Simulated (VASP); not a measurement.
A run of VASP 6.6.1:

Contents of INCAR:

```
SYSTEM = W3Cl
ALGO = Normal ; EDIFF = 1E-6
ENCUT = 500 ; GGA = PE
GGA_COMPAT = .FALSE. ; ISIF = 2
ISMEAR = 0 ; LASPH = .TRUE.
LCHARG = .FALSE. ; LREAL = .FALSE.
LWAVE = .FALSE. ; NBANDS = 32
NELM = 120 ; PREC = Accurate
SIGMA = 0.2
```

KPOINTS

```
k-points
0
G
  6 6 3
  0 0 0
```

Contents of POSCAR:

```
W3Cl
1.0
    4.7782267918      0.0000000036      0.0000000000
   -2.3891133990      4.1380657849      0.0000000000
    0.0000000000      0.0000000000      3.6743562991
W Cl
3 1
Direct
    0.3449954866      0.0000000000      0.5000000000
    0.0000000000      0.3449954866      0.5000000000
    0.6550045134      0.6550045134      0.5000000000
    0.0000000000      0.0000000000      0.0000000000
```

Potentials or basis: VASP PAW PBE potentials, release 64 (W_sv, Cl).

The run is started by

```bash
$ cat potpaw_PBE.64/W_sv/POTCAR potpaw_PBE.64/Cl/POTCAR > POTCAR
$ mpirun -np 1 vasp_std > vasp.out
```

Hardware: 1 thread of Intel Xeon 8481C, on a shared host.

Task: Estimate the wall time of this run.

Result: Run time: 44 s on 1 thread of Intel Xeon 8481C (shared host), peak memory 0.18 GiB. Counts: scf iterations 13, k points 14.
